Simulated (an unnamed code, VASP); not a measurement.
# SnPt3 in VASP and in the unnamed code

The input INCAR:

```
PREC = Accurate
ENCUT = 400
EDIFF = 1E-8
ISMEAR = -1
SIGMA = 0.05
LREAL = False
LASPH = True
NELM = 120
ALGO = Normal
ISIF = 2
LWAVE = False
LCHARG = False
GGA = RE
LEFG = True
NBANDS = 30
GGA_COMPAT = False
```

KPOINTS

```
regular mesh
0
Gamma
  9 9 9
```

File POSCAR:

```
SnPt3
1.0
    4.0066311527      0.0000000000      0.0000000000
    0.0000000000      4.0066311527      0.0000000000
    0.0000000000      0.0000000000      4.0066311527
Sn Pt
1 3
Direct
    0.0000000000      0.0000000000      0.0000000000
    0.0000000000      0.5000000000      0.5000000000
    0.5000000000      0.0000000000      0.5000000000
    0.5000000000      0.5000000000      0.0000000000
```

Input for the unnamed code:

```yaml
crystal:
  lattice:
    - [4.0066311527, 0.0, 0.0]
    - [0.0, 4.0066311527, 0.0]
    - [0.0, 0.0, 4.0066311527]
  atoms:
    - { symbol: Sn, position: [0.0, 0.0, 0.0] }
    - { symbol: Pt, position: [0.0, 0.5, 0.5] }
    - { symbol: Pt, position: [0.5, 0.0, 0.5] }
    - { symbol: Pt, position: [0.5, 0.5, 0.0] }
kpoints:
  mp_grid: { grid: [9, 9, 9] }
scf:
  occupations: { method: fermi_dirac, width: 0.05 }
hamiltonian:
  xc: revpbe
  pseudopotentials: { kind: all_electron, datasets: crystal }
output:
  forces: true
  stress: true
  eigenvalues: true
  efg: { contact_densities: true }
```

Alike in both runs: task electric field gradients; functional revPBE; k mesh 9 × 9 × 9; occupations fermi-dirac, width 0.05 eV; no spin polarisation.

|  | VASP | unnamed code |
| --- | --- | --- |
| version | VASP 6.6.1 | unnamed code |
| potentials or method | VASP PAW PBE potentials, release 64 (Sn_d, Pt), cutoff 400 eV | all-electron PAW with datasets made for the crystal, scalar-relativistic |

```tsv
	VASP	unnamed code	unnamed code less VASP
gap on the k mesh at the Fermi level (eV)	none	none	-
pressure (GPa)	11.4	11.5	+0.11
```

VASP's potentials were made for PBE, not for revPBE. A gap of «none» marks a metal or a gap that the smearing closes. The unnamed code ran all-electron here, and VASP with PAW potentials.

Spin-orbit coupling is off throughout.

How long it took:

|  | VASP | unnamed code |
| --- | --- | --- |
| wall time | not given | 9.9 s |
| run on | 1 core | 1 thread |
| processor | Intel Xeon 8481C | Intel Xeon 6975P-C (Granite Rapids) |
| launch command | `mpirun -np 1 vasp_std > vasp.out` | `dft run input.yaml --threads 1 --pin off --max-ram 3072MiB --backend cpu --events-out ev --progress --plain --runs-dir out` |

Each time is that of a single run on a host shared with other jobs, which can slow it. A time includes anything else that the run computed. The unnamed code was a development build. These times show the scale of the cost.
